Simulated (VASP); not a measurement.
# Zr (P6/mmm) in VASP: a series of runs, part 2 of 2

VASP 6.6.1.

### 4 Single point, PBE (24.97 Å³/atom)

This run uses another cell than the first one, of 24.97 Å³/atom.

INCAR reads:

```
SYSTEM = Zr
  PREC = Accurate
  ENCUT = 520
  EDIFF = 1E-7
  ISMEAR = -1
  SIGMA = 0.1
  LREAL = .FALSE.
  LASPH = .TRUE.
  NELM = 80
  ALGO = Normal
  ISIF = 2
  LWAVE = .FALSE.
  LCHARG = .TRUE.
  GGA = PE
  LELF = .TRUE.
  LVHAR = .TRUE.
  NBANDS = 25
```

KPOINTS reads:

```
regular mesh
0
G
  8 8 11
  0 0 0
```

POSCAR reads:

```
Zr
1.0
    5.1781603020      0.0000000000      0.0000000000
   -2.5890801510      4.4844183664      0.0000000000
    0.0000000000      0.0000000000      3.2263308217
Zr
3
Direct
    0.0000000000      1.0000000000      1.0000000000
    0.3333333333      0.6666666667      0.5000000000
    0.6666666667      0.3333333333      0.5000000000
```

Run with:

```
$ cat potpaw_PBE.64/Zr_sv/POTCAR > POTCAR
$ mpirun -np 1 vasp_std > vasp.out
```

It took 88 s on 1 thread of Intel Xeon 8481C, shared host; peak memory 0.24 GiB.

Results (log left out):

* Free energy: -25.4958 eV
* Pressure: -6.3 GPa
* Band gap on the k mesh: zero (bands 18 and 19 overlap by 0.48 eV)

Stress tensor (GPa, compression positive):
```
-6.29  0.00  0.00
 0.00 -6.29  0.00
 0.00  0.00 -6.45
```

Levels at points of the mesh, in eV from the Fermi level:
```
           k point  band 14  band 15  band 16  band 17  band 18  band 19  band 20  band 21  band 22  band 23
(0.00, 0.00, 0.00)    -2.09    -0.50    -0.50    -0.46    -0.46    -0.18     0.79     1.54     1.54     2.12
(0.50, 0.00, 0.00)    -3.12    -2.69    -0.49    -0.46    -0.40     0.08     0.65     1.12     1.29     2.25
```

Caveat: the cell stands under tension.

### 5 Single point, PBE (25.90 Å³/atom)

This run uses another cell than the first one, of 25.90 Å³/atom.

INCAR reads:

```
SYSTEM = Zr
ALGO = Normal
EDIFF = 1E-7
ENCUT = 520
GGA = PE
ISIF = 2
ISMEAR = -1
LASPH = .True.
LCHARG = .False.
LREAL = .False.
LWAVE = .False.
NBANDS = 25
NELM = 60
PREC = Accurate
SIGMA = 0.1
```

KPOINTS reads:

```
k-points
0
Gamma
  8 8 11
  0 0 0
```

POSCAR reads:

```
Zr
1.0
    5.2413148225      0.0000000000      0.0000000000
   -2.6206574113      4.5391117855      0.0000000000
    0.0000000000      0.0000000000      3.2656801976
Zr
3
Direct
    0.0000000000      1.0000000000      1.0000000000
    0.3333333333      0.6666666667      0.5000000000
    0.6666666667      0.3333333333      0.5000000000
```

Run with:

```
$ cat potpaw_PBE.64/Zr_sv/POTCAR > POTCAR
$ mpirun -np 1 vasp_std > vasp.out
```

It took 86 s on 1 thread of Intel Xeon 8481C, shared host; peak memory 0.23 GiB.

It converged, with:

```yaml
Free_energy: -25.3654 eV
Pressure: -8.8 GPa
Band_gap_on_the_k_mesh: zero (bands 18 and 19 overlap by 0.47 eV)
```

Stress tensor (GPa, compression positive):
```
-8.71  0.00  0.00
 0.00 -8.71  0.00
 0.00  0.00 -8.91
```

Levels at points of the mesh, in eV from the Fermi level:
| k point | band 15 | band 16 | band 17 | band 18 | band 19 | band 20 | band 21 | band 22 |
| --- | --- | --- | --- | --- | --- | --- | --- | --- |
| (0.00, 0.00, 0.00) | -0.51 | -0.51 | -0.46 | -0.46 | -0.19 | 0.77 | 1.49 | 1.49 |
| (0.50, 0.00, 0.00) | -2.60 | -0.45 | -0.42 | -0.37 | 0.10 | 0.62 | 1.10 | 1.17 |

Caveat: the cell stands under tension.

### 6 Single point, PBE

INCAR reads:

```
ALGO     = Normal         # electronic algorithm
EDIFF    = 1E-6           # SCF threshold, eV
ENCUT    = 520            # plane-wave cutoff, eV
GGA      = PE             # functional
ISIF     = 2              # what is computed and relaxed
ISMEAR   = -1             # smearing method
LASPH    = T              # aspherical terms in the spheres
LCHARG   = F              # write CHGCAR
LREAL    = F              # projectors in reciprocal space
LWAVE    = F              # write WAVECAR
NBANDS   = 25             # bands
NELM     = 60             # most SCF steps
PREC     = Accurate       # precision mode
SIGMA    = 0.1            # smearing width, eV
```

KPOINTS reads:

```
k-points
0
Gamma
  10 10 13
```

POSCAR reads:

```
Zr
1.0
    5.0470108581      0.0000000000      0.0000000000
   -2.5235054290      4.3708396163      0.0000000000
    0.0000000000      0.0000000000      3.1446161840
Zr
3
Direct
    0.0000000000      1.0000000000      1.0000000000
    0.3333333333      0.6666666667      0.5000000000
    0.6666666667      0.3333333333      0.5000000000
```

Potentials or basis: VASP PAW PBE potentials, release 64 (Zr_sv).

Run with:

```
$ cat potpaw_PBE.64/Zr_sv/POTCAR > POTCAR
$ mpirun -np 1 vasp_std > vasp.out
```

OUTCAR:

```text
EDIFF = 1E-6
   ENCUT = 520
   GGA = PE
   ISIF = 2
   ISMEAR = -1
   LASPH = T
   LREAL = F
   NELM = 60
   PREC = Accurate

 ion  position               nearest neighbor table
   1  0.000  0.000  0.000-   2 3.31   3 3.31   2 3.31   3 3.31   2 3.31   2 3.31   3 3.31   3 3.31
                             3 3.31   3 3.31   2 3.31   2 3.31
   2  0.333  0.667  0.500-   3 2.91   3 2.91   3 2.91   1 3.31   1 3.31   1 3.31   1 3.31   1 3.31
                             1 3.31
   3  0.667  0.333  0.500-   2 2.91   2 2.91   2 2.91   1 3.31   1 3.31   1 3.31   1 3.31   1 3.31
                             1 3.31

  LATTYP: Found a hexagonal cell.
 ALAT       =     5.0470108581
 C/A-ratio  =     0.6230650721

  Lattice vectors:

 A1 = (   5.0470108581,   0.0000000000,   0.0000000000)
 A2 = (  -2.5235054290,   4.3708396163,   0.0000000000)
 A3 = (   0.0000000000,   0.0000000000,   3.1446161840)

Analysis of symmetry for initial positions (statically):
=====================================================================
 Subroutine PRICEL returns:
 Original cell was already a primitive cell.

 Routine SETGRP: Setting up the symmetry group for a
 hexagonal supercell.

 Subroutine GETGRP returns: Found 24 space group operations
 (whereof 24 operations were pure point group operations)
 out of a pool of 24 trial point group operations.

The static configuration has the point symmetry D_6h.

Analysis of symmetry for dynamics (positions and initial velocities):
=====================================================================
 Subroutine PRICEL returns:
 Original cell was already a primitive cell.

 Routine SETGRP: Setting up the symmetry group for a
 hexagonal supercell.

 Subroutine GETGRP returns: Found 24 space group operations
 (whereof 24 operations were pure point group operations)
 out of a pool of 24 trial point group operations.

The dynamic configuration has the point symmetry D_6h.

 Subroutine INISYM returns: Found 24 space group operations
 (whereof 24 operations are pure point group operations),
 and found     1 'primitive' translations

----------------------------------------------------------------------------------------

                                     Primitive cell

  volume of cell :      69.3692

  direct lattice vectors                    reciprocal lattice vectors
     5.047010858  0.000000000  0.000000000     0.198137081  0.114394497  0.000000000
    -2.523505429  4.370839616  0.000000000     0.000000000  0.228788994  0.000000000
     0.000000000  0.000000000  3.144616184     0.000000000  0.000000000  0.318003833

  length of vectors
     5.047010858  5.047010858  3.144616184     0.228788994  0.228788994  0.318003833

  position of ions in fractional coordinates (direct lattice)
     0.000000000  0.000000000  0.000000000
     0.333333333  0.666666667  0.500000000
     0.666666667  0.333333333  0.500000000

  ion indices of the primitive-cell ions
   primitive index   ion index
                 1           1
                 2           2
                 3           3

----------------------------------------------------------------------------------------

 KPOINTS: k-points

Automatic generation of k-mesh.
 Grid dimensions read from file:
 generate k-points for:   10   10   13

 Generating k-lattice:

  Cartesian coordinates                     Fractional coordinates (reciprocal lattice)
     0.019813708  0.011439450  0.000000000     0.100000000  0.000000000  0.000000000
     0.000000000  0.022878899  0.000000000     0.000000000  0.100000000  0.000000000
     0.000000000  0.000000000  0.024461833     0.000000000  0.000000000  0.076923077

  Length of vectors
     0.022878899  0.022878899  0.024461833

  Shift w.r.t. Gamma in fractional coordinates (k-lattice)
     0.000000000  0.000000000  0.000000000

 Subroutine IBZKPT returns following result:
 ===========================================

 Found     98 irreducible k-points:

 Following reciprocal coordinates:
            Coordinates               Weight
  0.000000  0.000000  0.000000      1.000000
  0.100000 -0.000000  0.000000      6.000000
  0.200000 -0.000000  0.000000      6.000000
  0.300000  0.000000  0.000000      6.000000
  0.400000 -0.000000  0.000000      6.000000
  0.500000 -0.000000  0.000000      3.000000
[... 16 lines left out ...]
  0.300000  0.100000  0.076923     24.000000
  0.400000  0.100000  0.076923     24.000000
 [... further k-points ...]
   k-points           NKPTS =     98   k-points in BZ     NKDIM =     98   number of bands    NBANDS=     25
   number of dos      NEDOS =    301   number of ions     NIONS =      3
   total plane-waves  NPLWV =  38400
   dimension x,y,z NGX =    40 NGY =   40 NGZ =   24
   dimension x,y,z NGXF=    80 NGYF=   80 NGZF=   48
   ions per type =               3
   NGX,Y,Z   is equivalent  to a cutoff of  13.18, 13.18, 12.69 a.u.
   NGXF,Y,Z  is equivalent  to a cutoff of  26.35, 26.35, 25.38 a.u.
 SYSTEM =  unknown system
   PREC   = accura    normal or accurate (medium, high low for compatibility)
   ISTART =      0    job   : 0-new  1-cont  2-samecut
   ICHARG =      2    charge: 1-file 2-atom 10-const
   ISPIN  =      1    spin polarized calculation?
   LNONCOLLINEAR =      F non collinear calculations
   LSORBIT =      F    spin-orbit coupling
   LASPH  =      T    aspherical Exc in radial PAW
   ENCUT  =  520.0 eV  38.22 Ry    6.18 a.u.   9.38  9.38  5.85*2*pi/ulx,y,z
   NELM   =     60;   NELMIN=  2; NELMDL= -5     # of ELM steps
   EDIFF  = 0.1E-05   stopping-criterion for ELM
   LREAL  =      F    real-space projection
   EDIFFG = 0.1E-04   stopping-criterion for IOM
   NSW    =      0    number of steps for IOM
   IBRION =     -1    ionic relax: 0-MD 1-quasi-New 2-CG
   NFREE  =      0    steps in history (QN), initial steepest desc. (CG)
   ISIF   =      2    stress and relaxation
   ISYM   =      2    0-nonsym 1-usesym 2-fastsym
   POTIM  = 0.5000    time-step for ionic-motion
   TEBEG  =    0.0;   TEEND  =   0.0 temperature during run
   PSTRESS=    0.0 pullay stress
   NELECT =      36.0000    total number of electrons
   NUPDOWN=      -1.0000    fix difference up-down
   EMIN   =  10.00;   EMAX   =-10.00  energy-range for DOS
   EFERMI =   0.00;   METHOD = LEGACY
   ISMEAR =    -1;   SIGMA  =   0.10  broadening in eV -4-tet -1-fermi 0-gaus
   EFERMI_NEDOS =   21; number of points for ismear=-14 and -15
   IALGO  =     38    algorithm
   IMIX   =      4    mixing-type and parameters
     AMIX     =   0.40;   BMIX     =  1.00
     AMIX_MAG =   1.60;   BMIX_MAG =  1.00
  volume/ion in A,a.u.               =      23.12       156.04
  Fermi-wavevector in a.u.,A,eV,Ry     =   1.315589  2.486102 23.548599  1.730773
  Thomas-Fermi vector in A             =   2.445761
   LORBIT       =      0    0 simple, 1 ext, 2 COOP (PROOUT), +10 PAW based schemes
   GGA     = PE    functional components
   LHFCALC =     F    Hartree Fock is set to
   AEXX    =    0.0000 exact exchange contribution
   IVDW    =     0    specifies the selected vdW correction
   LEPSILON=     F    determine dielectric tensor
   LRPA    =     F    only Hartree local field effects (RPA)
 non-spin polarized calculation
  energy-cutoff  :      520.00
  volume of cell :       69.37
 maximum number of plane-waves:      1890
 NGX is ok and might be reduce to    40

 number of electron      36.0000000 magnetization

 Free energy of the ion-electron system (eV)
  ---------------------------------------------------
  ext. energy  EPLUGINS =         0.00000000
  ---------------------------------------------------
  free energy    TOTEN  =       -25.60926372 eV

  energy without entropy =      -25.50925193  energy(sigma->0) =      -25.55925782

 E-fermi :   8.9186     XC(G=0): -11.1111

 val. band max:        8.9167550480   @ k =   0.4000  -0.0000   0.1538
 cond. band min:       8.9194466003   @ k =   0.4000   0.1000   0.1538
 fundamental gap:      0.0026915522
 Fermi energy:         8.9186271609

 k-point     1 :       0.0000    0.0000    0.0000
  band No.  band energies     occupation
      1     -39.9202      2.00000
      2     -39.6648      2.00000
      3     -39.4760      2.00000
      4     -18.0562      2.00000
      5     -18.0562      2.00000
      6     -18.0493      2.00000
[... 661 lines left out ...]
     24      11.5547      0.00000
     25      12.3737      0.00000

 [... further k-points ...]

------------------------ aborting loop because EDIFF is reached ----------------------------------------

  FORCE on cell =-STRESS in cart. coord.  units (eV):
  Direction    XX          YY          ZZ          XY          YZ          ZX
  --------------------------------------------------------------------------------------
  -------------------------------------------------------------------------------------
  Total        0.0130764      0.0130764      0.0263946      0.0000000      0.0000000      0.0000000
  in kB        0.3020181      0.3020181      0.6096201      0.0000000      0.0000000      0.0000000
  external PRESSURE =       0.4045521 kB  Pullay stress =       0.0000000 kB

 VOLUME and BASIS-vectors are now :
 -----------------------------------------------------------------------------
  energy-cutoff  :      520.00
  volume of cell :       69.37
      direct lattice vectors                 reciprocal lattice vectors
     5.047010858  0.000000000  0.000000000     0.198137081  0.114394497  0.000000000
    -2.523505429  4.370839616  0.000000000     0.000000000  0.228788994  0.000000000
     0.000000000  0.000000000  3.144616184     0.000000000  0.000000000  0.318003833

 POSITION                                       TOTAL-FORCE (eV/Angst)
 -----------------------------------------------------------------------------------
      0.00000      0.00000      0.00000        -0.000000      0.000000     -0.000000
     -0.00000      2.91389      1.57231        -0.000000      0.000000      0.000000
      2.52351      1.45695      1.57231         0.000000      0.000000     -0.000000
 -----------------------------------------------------------------------------------
    total drift:                                0.000000      0.000000      0.000000

  FREE ENERGIE OF THE ION-ELECTRON SYSTEM (eV)
  ---------------------------------------------------
  free  energy   TOTEN  =       -25.6092637191 eV

  energy  without entropy=      -25.5092519270  energy(sigma->0) =      -25.55925782
```

Wall time 2 min (1 thread of Intel Xeon 8481C, shared host); peak memory 0.27 GiB.

Results:

```
Free energy            : -25.6093 eV
Pressure               : 0.0 GPa
Band gap on the k mesh : zero (bands 18 and 19 overlap by 0.55 eV)
```

### 7 The runs side by side

| cell | k mesh | gap on the mesh (eV) | pressure (GPa) |
| --- | --- | --- | --- |
| a = 5.047, b = 5.047, c = 3.145 Å, angles 90.0, 90.0, 120.0°, 3 atoms | 8 × 8 × 11 | none | 0.0 |
| a = 5.113, b = 5.113, c = 3.186 Å, angles 90.0, 90.0, 120.0°, 3 atoms | 8 × 8 × 11 | none | -3.4 |
| a = 5.178, b = 5.178, c = 3.226 Å, angles 90.0, 90.0, 120.0°, 3 atoms | 8 × 8 × 11 | none | -6.3 |
| a = 5.241, b = 5.241, c = 3.266 Å, angles 90.0, 90.0, 120.0°, 3 atoms | 8 × 8 × 11 | none | -8.8 |
| a = 5.047, b = 5.047, c = 3.145 Å, angles 90.0, 90.0, 120.0°, 3 atoms | 10 × 10 × 13 | none | 0.0 |

Alike in all rows: task single point; level PBE; potentials or basis VASP PAW PBE potentials, release 64 (Zr_sv); no spin polarisation; cutoff (eV) 520; smearing fermi-dirac 0.1 eV.

Caveats: the cell stands under tension (at least some runs).

Absolute energies hang on the potentials; compare differences alone.

The gap in the log of VASP goes by the Fermi energy; the results here count the filled bands.